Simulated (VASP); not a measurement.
# HfH2 (I4/mmm) in VASP: further runs

The runs below take HfH2 through single point, with LDA.

Program: VASP 6.6.1. These are calculated values, not measurements. Logs are shortened: lines on timing, memory, paths and dates and some standing lists are left out, and cuts for length are marked.

## (1) The cell of the first run

It takes space group I4/mmm (No. 139, tetragonal). Conventional cell: a = 3.407 Å, b = 3.407 Å, c = 4.272 Å, α = 90.00°, β = 90.00°, γ = 90.00°. Hf (site symmetry 4/mmm) has 8 H at 2.01 Å within 2.7 Å. H (site symmetry -4m2) has 4 Hf at 2.01 Å and 6 H at 2.14 to 2.41 Å within 2.7 Å.

## (2) Single point, LDA (8.26 Å³/atom)

Contents of INCAR:

```
ALGO = Normal ; EDIFF = 1E-6
ENCUT = 520 ; ISIF = 2
ISMEAR = -1 ; LASPH = True
LCHARG = False ; LREAL = False
LWAVE = False ; NBANDS = 13
NELM = 100 ; PREC = Accurate
SIGMA = 0.03
```

Contents of KPOINTS:

```
k-points
0
Gamma
  12 12 12
```

Contents of POSCAR:

```
HfH2
1.0
   -1.7035002431      1.7035002431      2.1359875100
    1.7035002431     -1.7035002431      2.1359875100
    1.7035002431      1.7035002431     -2.1359875100
Hf H
1 2
Direct
    0.0000000000      0.0000000000      0.0000000000
    0.7500000000      0.2500000000      0.5000000000
    0.2500000000      0.7500000000      0.5000000000
```

Potentials or basis: VASP PAW LDA potentials, release 64 (Hf_pv, H).

Command:

```sh
$ cat potpaw_LDA.64/Hf_pv/POTCAR potpaw_LDA.64/H/POTCAR > POTCAR
$ mpirun -np 1 vasp_std > vasp.out
```

OUTCAR:

```text
EDIFF = 1E-6
   ENCUT = 520
   ISIF = 2
   ISMEAR = -1
   LASPH = True
   LREAL = False
   NELM = 100
   PREC = Accurate

 ion  position               nearest neighbor table
   1  0.000  0.000  0.000-   2 2.01   3 2.01   2 2.01   3 2.01   2 2.01   3 2.01   2 2.01   3 2.01

   2  0.750  0.250  0.500-   1 2.01   1 2.01   1 2.01   1 2.01
   3  0.250  0.750  0.500-   1 2.01   1 2.01   1 2.01   1 2.01

  LATTYP: Found a body centered tetragonal cell.
 ALAT       =     3.4070004862
 C/A-ratio  =     1.2538815411

  Lattice vectors:

 A1 = (  -1.7035002431,   1.7035002431,   2.1359875100)
 A2 = (   1.7035002431,  -1.7035002431,   2.1359875100)
 A3 = (   1.7035002431,   1.7035002431,  -2.1359875100)

Analysis of symmetry for initial positions (statically):
=====================================================================
 Subroutine PRICEL returns:
 Original cell was already a primitive cell.

 Routine SETGRP: Setting up the symmetry group for a
 body centered tetragonal supercell.

 Subroutine GETGRP returns: Found 16 space group operations
 (whereof 16 operations were pure point group operations)
 out of a pool of 16 trial point group operations.

The static configuration has the point symmetry D_4h.

Analysis of symmetry for dynamics (positions and initial velocities):
=====================================================================
 Subroutine PRICEL returns:
 Original cell was already a primitive cell.

 Routine SETGRP: Setting up the symmetry group for a
 body centered tetragonal supercell.

 Subroutine GETGRP returns: Found 16 space group operations
 (whereof 16 operations were pure point group operations)
 out of a pool of 16 trial point group operations.

The dynamic configuration has the point symmetry D_4h.

 Subroutine INISYM returns: Found 16 space group operations
 (whereof 16 operations are pure point group operations),
 and found     1 'primitive' translations

----------------------------------------------------------------------------------------

                                     Primitive cell

  volume of cell :      24.7938

  direct lattice vectors                    reciprocal lattice vectors
    -1.703500243  1.703500243  2.135987510     0.000000000  0.293513313  0.234083766
     1.703500243 -1.703500243  2.135987510     0.293513313  0.000000000  0.234083766
     1.703500243  1.703500243 -2.135987510     0.293513313  0.293513313  0.000000000

  length of vectors
[... 95 lines left out ...]
   NELECT =      12.0000    total number of electrons
   NUPDOWN=      -1.0000    fix difference up-down
   EMIN   =  10.00;   EMAX   =-10.00  energy-range for DOS
   EFERMI =   0.00;   METHOD = LEGACY
   ISMEAR =    -1;   SIGMA  =   0.03  broadening in eV -4-tet -1-fermi 0-gaus
   EFERMI_NEDOS =   21; number of points for ismear=-14 and -15
   IALGO  =     38    algorithm
   IMIX   =      4    mixing-type and parameters
     AMIX     =   0.40;   BMIX     =  1.00
     AMIX_MAG =   1.60;   BMIX_MAG =  1.00
  volume/ion in A,a.u.               =       8.26        55.77
  Fermi-wavevector in a.u.,A,eV,Ry     =   1.285348  2.428956 22.478466  1.652121
  Thomas-Fermi vector in A             =   2.417488
   LORBIT       =      0    0 simple, 1 ext, 2 COOP (PROOUT), +10 PAW based schemes
   GGA     = CA    functional components
   LHFCALC =     F    Hartree Fock is set to
   AEXX    =    0.0000 exact exchange contribution
   IVDW    =     0    specifies the selected vdW correction
   LEPSILON=     F    determine dielectric tensor
   LRPA    =     F    only Hartree local field effects (RPA)
 non-spin polarized calculation
  energy-cutoff  :      520.00
  volume of cell :       24.79
 maximum number of plane-waves:       684
   NGX = 11   NGY = 11   NGZ = 11

 number of electron      12.0000004 magnetization

 Free energy of the ion-electron system (eV)
  ---------------------------------------------------
  ext. energy  EPLUGINS =         0.00000000
  ---------------------------------------------------
  free energy    TOTEN  =       -19.49466418 eV

  energy without entropy =      -19.49285413  energy(sigma->0) =      -19.49375916

 E-fermi :   5.6215     XC(G=0): -11.8853

 val. band max:        5.6121226847   @ k =  -0.0833  -0.1667   0.0833
 cond. band min:       5.6311687914   @ k =  -0.2500  -0.2500   0.1667
 fundamental gap:      0.0190461067
 Fermi energy:         5.6215176204

 k-point     1 :       0.0000    0.0000    0.0000
  band No.  band energies     occupation
      1     -24.9489      2.00000
      2     -24.9489      2.00000
      3     -24.8849      2.00000
      4      -5.8570      2.00000
      5       4.5004      2.00000
      6       5.1118      2.00000
      7       5.1118      2.00000
      8       5.9298      0.00007
      9       7.5974      0.00000
     10       9.0222      0.00000
     11      17.4125      0.00000
     12      17.6760      0.00000
     13      17.8655      0.00000
[... 354 lines left out ...]
  band No.  band energies     occupation
      1     -25.5019      2.00000
      2     -25.1180      2.00000
      3     -25.0096      2.00000
      4      -2.7187      2.00000
      5       0.0588      2.00000
      6       4.1978      2.00000
      7       6.6356      0.00000
      8       8.8049      0.00000
      9       9.9512      0.00000
     10      12.5740      0.00000
     11      13.7331      0.00000
     12      15.7467      0.00000
     13      17.4260      0.00000

 [... further k-points ...]

------------------------ aborting loop because EDIFF is reached ----------------------------------------

  FORCE on cell =-STRESS in cart. coord.  units (eV):
  Direction    XX          YY          ZZ          XY          YZ          ZX
  --------------------------------------------------------------------------------------
  -------------------------------------------------------------------------------------
  Total        0.2465296      0.2465296     -0.1104606      0.0000000      0.0000000      0.0000000
  in kB       15.9307592     15.9307592     -7.1379730      0.0000000      0.0000000      0.0000000
  external PRESSURE =       8.2411818 kB  Pullay stress =       0.0000000 kB

 VOLUME and BASIS-vectors are now :
 -----------------------------------------------------------------------------
  energy-cutoff  :      520.00
  volume of cell :       24.79
      direct lattice vectors                 reciprocal lattice vectors
    -1.703500243  1.703500243  2.135987510     0.000000000  0.293513313  0.234083766
     1.703500243 -1.703500243  2.135987510     0.293513313  0.000000000  0.234083766
     1.703500243  1.703500243 -2.135987510     0.293513313  0.293513313  0.000000000

 POSITION                                       TOTAL-FORCE (eV/Angst)
 -----------------------------------------------------------------------------------
      0.00000      0.00000      0.00000         0.000000      0.000000     -0.000000
     -0.00000      1.70350      1.06799        -0.000000     -0.000000      0.000000
      1.70350     -0.00000      1.06799         0.000000      0.000000     -0.000000
 -----------------------------------------------------------------------------------
    total drift:                                0.000000      0.000000      0.000000

  FREE ENERGIE OF THE ION-ELECTRON SYSTEM (eV)
  ---------------------------------------------------
  free  energy   TOTEN  =       -19.4946641841 eV

  energy  without entropy=      -19.4928541313  energy(sigma->0) =      -19.49375916
```

Run time: 16 s. Hardware: 1 thread of Intel Xeon Platinum 8488C (Sapphire Rapids), shared host; peak memory 0.16 GiB.

What came out:

```yaml
Free_energy: -19.4947 eV
Pressure: 0.8 GPa
Band_gap_on_the_k_mesh: zero (bands 6 and 7 overlap by 1.11 eV)
```

Stress tensor (GPa, compression positive):
```
 1.59  0.00  0.00
 0.00  1.59  0.00
 0.00  0.00 -0.71
```

Levels at points of the mesh, in eV from the Fermi level:
| k point | band 3 | band 4 | band 5 | band 6 | band 7 | band 8 | band 9 | band 10 |
| --- | --- | --- | --- | --- | --- | --- | --- | --- |
| (0.00, 0.00, 0.00) | -30.51 | -11.48 | -1.12 | -0.51 | -0.51 | 0.31 | 1.98 | 3.40 |
| (0.50, 0.00, 0.00) | -30.57 | -8.59 | -4.98 | -0.88 | 0.58 | 4.06 | 4.82 | 5.18 |
| (0.50, 0.50, 0.00) | -30.70 | -6.83 | -5.53 | -4.29 | 4.20 | 4.47 | 5.67 | 6.79 |
| (0.50, 0.50, 0.50) | -30.90 | -7.95 | -4.08 | -4.02 | 4.91 | 5.04 | 5.04 | 6.08 |

Caveat: spin-orbit coupling is left out, which moves the levels of the heavy elements.

## (3) Single point, LDA (8.62 Å³/atom)

This run uses another cell than the first one, of 8.62 Å³/atom.

Contents of INCAR:

```
SYSTEM = HfH2
  PREC = Accurate
  ENCUT = 520
  EDIFF = 1E-6
  ISMEAR = -1
  SIGMA = 0.03
  LREAL = .False.
  LASPH = .True.
  NELM = 100
  ALGO = Normal
  ISIF = 2
  LWAVE = .False.
  LCHARG = .False.
  NBANDS = 13
```

Contents of KPOINTS:

```
Automatic mesh
0
Gamma
  12 12 12
  0 0 0
```

Contents of POSCAR:

```
HfH2
1.0
   -1.7273285074      1.7273285074      2.1658653309
    1.7273285074     -1.7273285074      2.1658653309
    1.7273285074      1.7273285074     -2.1658653309
Hf H
1 2
Direct
    0.0000000000      0.0000000000      0.0000000000
    0.7500000000      0.2500000000      0.5000000000
    0.2500000000      0.7500000000      0.5000000000
```

Potentials or basis: VASP PAW LDA potentials, release 64 (Hf_pv, H).

Command:

```sh
$ cat potpaw_LDA.64/Hf_pv/POTCAR potpaw_LDA.64/H/POTCAR > POTCAR
$ mpirun -np 1 vasp_std > vasp.out
```

It took 16 s on 1 thread of Intel Xeon Platinum 8488C (Sapphire Rapids), shared host; peak memory 0.17 GiB.

Results (log left out):

| Quantity | Value |
| --- | --- |
| Free energy | -19.4787 eV |
| Pressure | -5.7 GPa |
| Band gap on the k mesh | zero (bands 6 and 7 overlap by 1.08 eV) |

Stress tensor (GPa, compression positive):
```
-5.19  0.00  0.00
 0.00 -5.19  0.00
 0.00  0.00 -6.62
```

Levels at points of the mesh, in eV from the Fermi level:
```
           k point  band 2  band 3  band 4  band 5  band 6  band 7  band 8  band 9  band 10  band 11
(0.00, 0.00, 0.00)  -30.71  -30.65  -11.25   -1.13   -0.49   -0.49    0.29    1.88     3.23    11.62
(0.50, 0.00, 0.00)  -30.84  -30.71   -8.38   -5.02   -0.83    0.55    3.84    4.74     4.91     6.47
(0.50, 0.50, 0.00)  -30.88  -30.83   -6.63   -5.57   -4.14    3.98    4.22    5.36     6.57     7.29
(0.50, 0.50, 0.50)  -31.00  -31.00   -7.71   -4.15   -3.84    4.65    4.77    4.77     5.80     5.80
```

Caveat: the cell stands under tension; spin-orbit coupling is left out, which moves the levels of the heavy elements.

## (4) Single point, LDA (8.88 Å³/atom)

This run uses another cell than the first one, of 8.88 Å³/atom.

Contents of INCAR:

```
PREC = Accurate
ENCUT = 520
EDIFF = 1E-7
ISMEAR = -1
SIGMA = 0.03
LREAL = False
LASPH = True
NELM = 100
ALGO = Normal
ISIF = 2
LWAVE = False
LCHARG = False
GGA = CA
NBANDS = 13
```

Contents of KPOINTS:

```
regular mesh
0
Gamma
  12 12 12
```

Contents of POSCAR:

```
HfH2
1.0
   -1.7447774511      1.7447774511      2.1877442393
    1.7447774511     -1.7447774511      2.1877442393
    1.7447774511      1.7447774511     -2.1877442393
Hf H
1 2
Direct
    0.0000000000      0.0000000000      0.0000000000
    0.7500000000      0.2500000000      0.5000000000
    0.2500000000      0.7500000000      0.5000000000
```

Potentials or basis: VASP PAW LDA potentials, release 64 (Hf_pv, H).

Command:

```sh
$ cat potpaw_LDA.64/Hf_pv/POTCAR potpaw_LDA.64/H/POTCAR > POTCAR
$ mpirun -np 1 vasp_std > vasp.out
```

OUTCAR:

```text
PREC = Accurate
   ENCUT = 520
   EDIFF = 1E-7
   ISMEAR = -1
   LREAL = False
   LASPH = True
   NELM = 100
   ISIF = 2
   GGA = CA

 ion  position               nearest neighbor table
   1  0.000  0.000  0.000-   2 2.06   3 2.06   2 2.06   3 2.06   2 2.06   3 2.06   2 2.06   3 2.06

   2  0.750  0.250  0.500-   1 2.06   1 2.06   1 2.06   1 2.06
   3  0.250  0.750  0.500-   1 2.06   1 2.06   1 2.06   1 2.06

  LATTYP: Found a body centered tetragonal cell.
 ALAT       =     3.4895549022
 C/A-ratio  =     1.2538815411

[... 576 lines left out ...]

  FORCE on cell =-STRESS in cart. coord.  units (eV):
  Direction    XX          YY          ZZ          XY          YZ          ZX
  --------------------------------------------------------------------------------------
  -------------------------------------------------------------------------------------
  Total       -1.5822913     -1.5822913     -1.7279980      0.0000000     -0.0000000      0.0000000
  in kB      -95.1613062    -95.1613062   -103.9243191      0.0000000     -0.0000000      0.0000000
  external PRESSURE =     -98.0823105 kB  Pullay stress =       0.0000000 kB

 VOLUME and BASIS-vectors are now :
 -----------------------------------------------------------------------------
  energy-cutoff  :      520.00
  volume of cell :       26.64
      direct lattice vectors                 reciprocal lattice vectors
    -1.744777451  1.744777451  2.187744239     0.000000000  0.286569499  0.228545911
     1.744777451 -1.744777451  2.187744239     0.286569499  0.000000000  0.228545911
     1.744777451  1.744777451 -2.187744239     0.286569499  0.286569499  0.000000000

 POSITION                                       TOTAL-FORCE (eV/Angst)
 -----------------------------------------------------------------------------------
      0.00000      0.00000      0.00000         0.000000     -0.000000      0.000000
      0.00000      1.74478      1.09387        -0.000000     -0.000000     -0.000000
      1.74478      0.00000      1.09387         0.000000      0.000000      0.000000
 -----------------------------------------------------------------------------------
    total drift:                               -0.000000     -0.000000      0.000000

  FREE ENERGIE OF THE ION-ELECTRON SYSTEM (eV)
  ---------------------------------------------------
  free  energy   TOTEN  =       -19.4409660495 eV

  energy  without entropy=      -19.4390345249  energy(sigma->0) =      -19.44000029
```

stdout:

```text
POSCAR found type information on POSCAR HfH
 POSCAR found :  2 types and       3 ions
 scaLAPACK will be used
 LDA part: xc-table for (Slater(with rela. corr.)+CA(PZ))
 , standard interpolation
 POSCAR, INCAR and KPOINTS ok, starting setup
 FFT: planning ... GRIDC
 FFT: planning ... GRID_SOFT
 FFT: planning ... GRID
 WAVECAR not read
 entering main loop
```

Run time: 34 s. Hardware: 1 thread of Intel Xeon Platinum 8488C (Sapphire Rapids), shared host; peak memory 0.18 GiB.

Results:

```
Free energy            : -19.4410 eV
Pressure               : -9.8 GPa
Band gap on the k mesh : zero (bands 6 and 7 overlap by 1.06 eV)
```

Levels at points of the mesh, in eV from the Fermi level:
```csv
k point,band 4,band 5,band 6,band 7,band 8,band 9
"(0.00, 0.00, 0.00)",-11.09,-1.13,-0.48,-0.48,0.29,1.81
"(0.50, 0.00, 0.00)",-8.23,-5.03,-0.80,0.53,3.69,4.68
"(0.50, 0.50, 0.00)",-6.48,-5.58,-4.03,3.82,4.05,5.14
"(0.50, 0.50, 0.50)",-7.54,-4.19,-3.72,4.47,4.58,4.58
```

Caveat: the cell stands under tension; spin-orbit coupling is left out, which moves the levels of the heavy elements.

## (5) Overview

```csv
cell,gap on the mesh (eV),pressure (GPa)
"a = 3.220 Å, angles 116.1, 116.1, 96.9°, 3 atoms",none,0.8
"a = 3.265 Å, angles 116.1, 116.1, 96.9°, 3 atoms",none,-5.7
"a = 3.298 Å, angles 116.1, 116.1, 96.9°, 3 atoms",none,-9.8
```

Alike in all rows: task single point; level LDA; potentials or basis VASP PAW LDA potentials, release 64 (Hf_pv, H); no spin polarisation; k mesh 12 × 12 × 12; cutoff (eV) 520; smearing fermi-dirac 0.03 eV.

Caveats: spin-orbit coupling is left out, which moves the levels of the heavy elements; the cell stands under tension (at least some runs).

Total energies depend on the potentials used, so only differences within one code and one set of settings carry meaning.

The gap in the log of VASP goes by the Fermi energy; the results here count the filled bands.